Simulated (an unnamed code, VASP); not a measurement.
## Two plane-wave programs on SnO2

```
Sn O
1.0
     3.18893    0.00000    0.00000
    -1.59447    2.76170    0.00000
     0.00000    0.00000   28.53365
Sn O
1 2
Cartesian
  0.0000 0.0000 9.0000
  0.0000 1.8411 9.9912
  1.5945 0.9206 8.0088
```

Alike in both runs: task single point; functional r2SCAN; k mesh 12 × 12 × 1; no spin polarisation.

|  | VASP | unnamed code |
| --- | --- | --- |
| version | VASP 6.6.1 | unnamed code |
| potentials or method | VASP PAW PBE potentials, release 64 (Sn_d, O_h) | plane waves, PAW |
| plane-wave cutoff (eV) | 1100 | 500 |
| occupations | gaussian, width 0.01 eV | fixed |
| valence electrons in the cell | 26 | 26 |

The unnamed code gave:

| Property | Result |
| --- | --- |
| gap on the k mesh at the Fermi level (eV) | 3.44 |
| rms of the force components (eV/Å) | 0.000 |

Problem. What did VASP give for the same quantities?

Solution. gap on the k mesh at the Fermi level (eV): 3.46; rms of the force components (eV/Å): 0.046.

VASP's potentials were made for PBE, not for r2SCAN. Atom by atom the forces differ by 0.045 eV/Å (rms over components).

Time and hardware:

|  | VASP | unnamed code |
| --- | --- | --- |
| wall time | not given | 18 s |
| run on | 1 core | 2 threads |
| processor | Intel Xeon Platinum 8488C (Sapphire Rapids) | Arm Neoverse N1 |
| launch command | `mpirun -np 1 vasp_std > vasp.out` | `dft run input.yaml --threads 2 --pin off --max-ram 2764MiB --backend cpu --events-out ev --progress --plain --runs-dir out` |

Each run was timed once on a shared host, so it is rough. A run may also have computed things that aren't shown. The unnamed code was a development build. These times show the scale of the cost.
